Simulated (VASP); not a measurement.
# Nb (Im-3m) in VASP: notebook

Runs on Nb. Level: PBE. Tasks: single point.

All numbers are computed with VASP 6.6.1; they aren't measurements. Logs are shortened: lines on timing, memory, paths and dates and some standing lists are left out, and cuts for length are marked.

## 1. The cell of the first run

Symmetry: Im-3m, No. 229, cubic system. Conventional cell: a = 3.265 Å, b = 3.265 Å, c = 3.265 Å, α = 90.00°, β = 90.00°, γ = 90.00°. Within 3.7 Å of Nb (site symmetry m-3m) lie 14 Nb at 2.83 to 3.27 Å.

## 2. Single point, PBE (volume scaled by 0.96)

The input, INCAR:

```
PREC = Accurate ; ENCUT = 520
EDIFF = 1E-6 ; ISMEAR = -1
SIGMA = 0.08 ; LREAL = F
LASPH = T ; NELM = 100
ALGO = Normal ; ISIF = 2
LWAVE = F ; LCHARG = T
GGA = PE ; LELF = T
LVHAR = T ; NBANDS = 12
```

The input, KPOINTS:

```
regular mesh
0
Gamma
  16 16 16
```

The input, POSCAR:

```
Nb
1.0
   -1.6325457000      1.6325457000      1.6325457000
    1.6325457000     -1.6325457000      1.6325457000
    1.6325457000      1.6325457000     -1.6325457000
Nb
1
Direct
    0.0000000000      0.0000000000      0.0000000000
```

Potentials or basis: VASP PAW PBE potentials, release 64 (Nb_sv).

On the command line:

```bash
$ cat potpaw_PBE.64/Nb_sv/POTCAR > POTCAR
$ mpirun -np 1 vasp_std > vasp.out
```

OUTCAR:

```text
PREC = Accurate
   ENCUT = 520
   EDIFF = 1E-6
   ISMEAR = -1
   LREAL = F
   LASPH = T
   NELM = 100
   ISIF = 2
   GGA = PE

 ion  position               nearest neighbor table
   1  0.000  0.000  0.000-

  LATTYP: Found a body centered cubic cell.
 ALAT       =     3.2650914000

  Lattice vectors:

 A1 = (  -1.6325457000,   1.6325457000,   1.6325457000)
 A2 = (   1.6325457000,  -1.6325457000,   1.6325457000)
 A3 = (   1.6325457000,   1.6325457000,  -1.6325457000)

Analysis of symmetry for initial positions (statically):
=====================================================================
 Subroutine PRICEL returns:
 Original cell was already a primitive cell.

 Routine SETGRP: Setting up the symmetry group for a
 body centered cubic supercell.

 Subroutine GETGRP returns: Found 48 space group operations
 (whereof 48 operations were pure point group operations)
 out of a pool of 48 trial point group operations.

The static configuration has the point symmetry O_h .

Analysis of symmetry for dynamics (positions and initial velocities):
=====================================================================
 Subroutine PRICEL returns:
 Original cell was already a primitive cell.

 Routine SETGRP: Setting up the symmetry group for a
 body centered cubic supercell.

 Subroutine GETGRP returns: Found 48 space group operations
 (whereof 48 operations were pure point group operations)
 out of a pool of 48 trial point group operations.

The dynamic configuration has the point symmetry O_h .

 Subroutine INISYM returns: Found 48 space group operations
 (whereof 48 operations are pure point group operations),
 and found     1 'primitive' translations

----------------------------------------------------------------------------------------

                                     Primitive cell

  volume of cell :      17.4043

  direct lattice vectors                    reciprocal lattice vectors
    -1.632545700  1.632545700  1.632545700     0.000000000  0.306270140  0.306270140
     1.632545700 -1.632545700  1.632545700     0.306270140  0.000000000  0.306270140
     1.632545700  1.632545700 -1.632545700     0.306270140  0.306270140  0.000000000

  length of vectors
     2.827652098  2.827652098  2.827652098     0.433131386  0.433131386  0.433131386

  position of ions in fractional coordinates (direct lattice)
     0.000000000  0.000000000  0.000000000

  ion indices of the primitive-cell ions
   primitive index   ion index
                 1           1

----------------------------------------------------------------------------------------

 KPOINTS: regular mesh

Automatic generation of k-mesh.
 Grid dimensions read from file:
 generate k-points for:   16   16   16

 Generating k-lattice:

  Cartesian coordinates                     Fractional coordinates (reciprocal lattice)
     0.000000000  0.019141884  0.019141884     0.062500000  0.000000000  0.000000000
     0.019141884  0.000000000  0.019141884     0.000000000  0.062500000  0.000000000
     0.019141884  0.019141884  0.000000000     0.000000000  0.000000000  0.062500000

  Length of vectors
     0.027070712  0.027070712  0.027070712

  Shift w.r.t. Gamma in fractional coordinates (k-lattice)
     0.000000000  0.000000000  0.000000000

 Subroutine IBZKPT returns following result:
 ===========================================

 Found    145 irreducible k-points:

 Following reciprocal coordinates:
            Coordinates               Weight
  0.000000  0.000000  0.000000      1.000000
  0.062500  0.000000  0.000000     12.000000
  0.125000  0.000000  0.000000     12.000000
  0.187500  0.000000  0.000000     12.000000
  0.250000  0.000000  0.000000     12.000000
  0.312500  0.000000  0.000000     12.000000
[... 16 lines left out ...]
  0.187500  0.187500  0.000000     24.000000
  0.250000  0.187500  0.000000     48.000000
 [... further k-points ...]
   k-points           NKPTS =    145   k-points in BZ     NKDIM =    145   number of bands    NBANDS=     12
   number of dos      NEDOS =    301   number of ions     NIONS =      1
   total plane-waves  NPLWV =  13824
   dimension x,y,z NGX =    24 NGY =   24 NGZ =   24
   dimension x,y,z NGXF=    48 NGYF=   48 NGZF=   48
   ions per type =               1
   NGX,Y,Z   is equivalent  to a cutoff of  14.11, 14.11, 14.11 a.u.
   NGXF,Y,Z  is equivalent  to a cutoff of  28.22, 28.22, 28.22 a.u.
 SYSTEM =  unknown system
   PREC   = accura    normal or accurate (medium, high low for compatibility)
   ISTART =      0    job   : 0-new  1-cont  2-samecut
   ICHARG =      2    charge: 1-file 2-atom 10-const
   ISPIN  =      1    spin polarized calculation?
   LNONCOLLINEAR =      F non collinear calculations
   LSORBIT =      F    spin-orbit coupling
   LASPH  =      T    aspherical Exc in radial PAW
   ENCUT  =  520.0 eV  38.22 Ry    6.18 a.u.   5.26  5.26  5.26*2*pi/ulx,y,z
   NELM   =    100;   NELMIN=  2; NELMDL= -5     # of ELM steps
   EDIFF  = 0.1E-05   stopping-criterion for ELM
   LREAL  =      F    real-space projection
   EDIFFG = 0.1E-04   stopping-criterion for IOM
   NSW    =      0    number of steps for IOM
   IBRION =     -1    ionic relax: 0-MD 1-quasi-New 2-CG
   NFREE  =      0    steps in history (QN), initial steepest desc. (CG)
   ISIF   =      2    stress and relaxation
   ISYM   =      2    0-nonsym 1-usesym 2-fastsym
   POTIM  = 0.5000    time-step for ionic-motion
   TEBEG  =    0.0;   TEEND  =   0.0 temperature during run
   PSTRESS=    0.0 pullay stress
   NELECT =      13.0000    total number of electrons
   NUPDOWN=      -1.0000    fix difference up-down
   EMIN   =  10.00;   EMAX   =-10.00  energy-range for DOS
   EFERMI =   0.00;   METHOD = LEGACY
   ISMEAR =    -1;   SIGMA  =   0.08  broadening in eV -4-tet -1-fermi 0-gaus
   EFERMI_NEDOS =   21; number of points for ismear=-14 and -15
   IALGO  =     38    algorithm
   IMIX   =      4    mixing-type and parameters
     AMIX     =   0.40;   BMIX     =  1.00
     AMIX_MAG =   1.60;   BMIX_MAG =  1.00
  volume/ion in A,a.u.               =      17.40       117.45
  Fermi-wavevector in a.u.,A,eV,Ry     =   1.485379  2.806959 30.019223  2.206351
  Thomas-Fermi vector in A             =   2.598798
   LORBIT       =      0    0 simple, 1 ext, 2 COOP (PROOUT), +10 PAW based schemes
   GGA     = PE    functional components
[... 5 lines left out ...]
 non-spin polarized calculation
  energy-cutoff  :      520.00
  volume of cell :       17.40
 maximum number of plane-waves:       484
 NGX is ok and might be reduce to    24
   NGX = 11   NGY = 11   NGZ = 11

 number of electron      13.0000001 magnetization

 Free energy of the ion-electron system (eV)
  ---------------------------------------------------
  ext. energy  EPLUGINS =         0.00000000
  ---------------------------------------------------
  free energy    TOTEN  =       -10.21739955 eV

  energy without entropy =      -10.18826795  energy(sigma->0) =      -10.20283375

 E-fermi :  11.6761     XC(G=0): -12.6778

 val. band max:       11.6715200349   @ k =   0.1875   0.0000   0.0000
 cond. band min:      11.7008363613   @ k =  -0.3125   0.3125   0.0625
 fundamental gap:      0.0293163264
 Fermi energy:        11.6760951054

 k-point     1 :       0.0000    0.0000    0.0000
  band No.  band energies     occupation
      1     -42.6573      2.00000
      2     -17.8768      2.00000
      3     -17.8768      2.00000
      4     -17.8768      2.00000
      5       5.6592      2.00000
      6      12.0230      0.02582
      7      12.0230      0.02582
      8      12.0230      0.02582
      9      15.0477      0.00000
     10      15.0477      0.00000
     11      25.9786      0.00000
     12      25.9786      0.00000

 k-point     2 :       0.0625    0.0000    0.0000
  band No.  band energies     occupation
      1     -42.6469      2.00000
      2     -17.9392      2.00000
      3     -17.8956      2.00000
      4     -17.8774      2.00000
      5       5.8278      2.00000
      6      11.9178      0.09293
      7      11.9980      0.03512
      8      12.1845      0.00347
      9      14.8830      0.00000
     10      15.0473      0.00000
     11      26.1203      0.00000
     12      26.2697      0.00000

 k-point     3 :       0.1250    0.0000    0.0000
  band No.  band energies     occupation
      1     -42.6170      2.00000
      2     -18.1143      2.00000
      3     -17.9486      2.00000
      4     -17.8790      2.00000
      5       6.3024      2.00000
      6      11.6336      1.25973
      7      11.8874      0.13303
      8      12.6613      0.00001
      9      14.5664      0.00000
     10      15.0569      0.00000
     11      26.4510      0.00000
     12      27.1078      0.00000

 k-point     4 :       0.1875    0.0000    0.0000
  band No.  band energies     occupation
      1     -42.5720      2.00000
      2     -18.3698      2.00000
      3     -18.0271      2.00000
      4     -17.8815      2.00000
      5       6.9790      2.00000
      6      11.2442      1.99099
      7      11.6715      1.02859
      8      13.4297      0.00000
      9      14.4094      0.00000
     10      15.1021      0.00000
     11      26.6341      0.00000
     12      28.1785      0.00000

 k-point     5 :       0.2500    0.0000    0.0000
  band No.  band energies     occupation
      1     -42.5183      2.00000
      2     -18.6620      2.00000
      3     -18.1182      2.00000
      4     -17.8845      2.00000
      5       7.6383      2.00000
      6      10.8292      1.99995
      7      11.5577      1.62917
      8      14.4466      0.00000
      9      14.5130      0.00000
     10      15.2051      0.00000
     11      26.2165      0.00000
     12      28.0261      0.00000

 k-point     6 :       0.3125    0.0000    0.0000
  band No.  band energies     occupation
      1     -42.4641      2.00000
      2     -18.9453      2.00000
      3     -18.2079      2.00000
      4     -17.8876      2.00000
      5       7.9795      2.00000
      6      10.4519      2.00000
      7      11.9105      0.10139
      8      14.7705      0.00000
      9      15.3697      0.00000
     10      15.6387      0.00000
     11      25.2978      0.00000
     12      26.9493      0.00000

 k-point     7 :       0.3750    0.0000    0.0000
  band No.  band energies     occupation
      1     -42.4177      2.00000
      2     -19.1791      2.00000
      3     -18.2828      2.00000
      4     -17.8903      2.00000
      5       7.9693      2.00000
      6      10.1561      2.00000
      7      12.7459      0.00000
      8      15.0290      0.00000
      9      15.5693      0.00000
     10      16.8741      0.00000
     11      24.3389      0.00000
     12      25.6586      0.00000

 k-point     8 :       0.4375    0.0000    0.0000
  band No.  band energies     occupation
      1     -42.3865      2.00000
      2     -19.3323      2.00000
      3     -18.3322      2.00000
      4     -17.8921      2.00000
      5       7.8530      2.00000
      6       9.9689      2.00000
      7      13.6644      0.00000
      8      15.1394      0.00000
      9      15.7426      0.00000
     10      17.9026      0.00000
     11      23.6478      0.00000
     12      24.6409      0.00000
[... 166 lines left out ...]
 k-point    20 :       0.3125    0.1250    0.0000
  band No.  band energies     occupation
      1     -42.4046      2.00000
      2     -19.1469      2.00000
      3     -18.3415      2.00000
      4     -17.9669      2.00000
      5       8.4319      2.00000
      6      10.2297      2.00000
      7      11.9730      0.04771
      8      14.7172      0.00000
      9      15.8655      0.00000
     10      17.7187      0.00000
     11      24.7100      0.00000
     12      25.7853      0.00000

 k-point    21 :       0.3750    0.1250    0.0000
  band No.  band energies     occupation
      1     -42.3757      2.00000
      2     -19.2701      2.00000
      3     -18.4065      2.00000
      4     -17.9705      2.00000
      5       8.3081      2.00000
      6      10.0798      2.00000
      7      12.6620      0.00001
      8      14.9092      0.00000
      9      16.0837      0.00000
     10      18.7859      0.00000
     11      23.9853      0.00000
     12      24.7088      0.00000

 k-point    22 :       0.4375    0.1250    0.0000
  band No.  band energies     occupation
      1     -42.3655      2.00000
      2     -19.3130      2.00000
      3     -18.4293      2.00000
      4     -17.9717      2.00000
      5       8.2505      2.00000
      6      10.0291      2.00000
      7      12.9623      0.00000
      8      14.9249      0.00000
      9      16.2346      0.00000
     10      19.2277      0.00000
     11      23.6298      0.00000
     12      24.3452      0.00000

 k-point    23 :       0.1875    0.1875    0.0000
  band No.  band energies     occupation
      1     -42.4517      2.00000
      2     -18.9115      2.00000
      3     -18.2399      2.00000
      4     -17.9882      2.00000
      5       8.6239      2.00000
      6      10.5333      2.00000
      7      10.9831      1.99965
      8      14.2132      0.00000
      9      15.7494      0.00000
     10      16.4472      0.00000
     11      26.0380      0.00000
     12      27.4507      0.00000

 k-point    24 :       0.2500    0.1875    0.0000
  band No.  band energies     occupation
      1     -42.4089      2.00000
      2     -19.0617      2.00000
      3     -18.3658      2.00000
      4     -18.0084      2.00000
      5       8.8812      2.00000
      6      10.3047      2.00000
      7      11.2543      1.98979
      8      14.4536      0.00000
      9      15.8762      0.00000
     10      17.8409      0.00000
     11      25.0558      0.00000
     12      26.7208      0.00000

 [... further k-points ...]

------------------------ aborting loop because EDIFF is reached ----------------------------------------

  FORCE on cell =-STRESS in cart. coord.  units (eV):
  Direction    XX          YY          ZZ          XY          YZ          ZX
  --------------------------------------------------------------------------------------
  -------------------------------------------------------------------------------------
  Total        0.7763570      0.7763570      0.7763570      0.0000000      0.0000000     -0.0000000
  in kB       71.4687231     71.4687231     71.4687231      0.0000000      0.0000000     -0.0000000
  external PRESSURE =      71.4687231 kB  Pullay stress =       0.0000000 kB

 VOLUME and BASIS-vectors are now :
 -----------------------------------------------------------------------------
  energy-cutoff  :      520.00
  volume of cell :       17.40
      direct lattice vectors                 reciprocal lattice vectors
    -1.632545700  1.632545700  1.632545700     0.000000000  0.306270140  0.306270140
     1.632545700 -1.632545700  1.632545700     0.306270140  0.000000000  0.306270140
     1.632545700  1.632545700 -1.632545700     0.306270140  0.306270140  0.000000000

 POSITION                                       TOTAL-FORCE (eV/Angst)
 -----------------------------------------------------------------------------------
      0.00000      0.00000      0.00000         0.000000      0.000000     -0.000000
 -----------------------------------------------------------------------------------
    total drift:                                0.000000      0.000000     -0.000000

  FREE ENERGIE OF THE ION-ELECTRON SYSTEM (eV)
  ---------------------------------------------------
  free  energy   TOTEN  =       -10.2173995524 eV

  energy  without entropy=      -10.1882679533  energy(sigma->0) =      -10.20283375
```

Run time: 10 s. Hardware: 1 thread of Intel Xeon 6975P-C (Granite Rapids), shared host; peak memory 0.15 GiB.

Results:

| Item | Value |
| --- | --- |
| Free energy | -10.2174 eV |
| Pressure | 7.1 GPa |

Levels at points of the mesh, in eV from the Fermi level:
```
           k point  band 3  band 4  band 5  band 6  band 7  band 8  band 9  band 10
(0.00, 0.00, 0.00)  -29.55  -29.55   -6.02    0.35    0.35    0.35    3.37     3.37
(0.50, 0.00, 0.00)  -30.03  -29.57   -3.88   -1.77    2.45    3.43    4.14     6.65
(0.50, 0.50, 0.50)  -30.58  -30.58   -3.93   -3.93    5.84    5.84    5.84     9.36
```

[end of part 1 of 2]
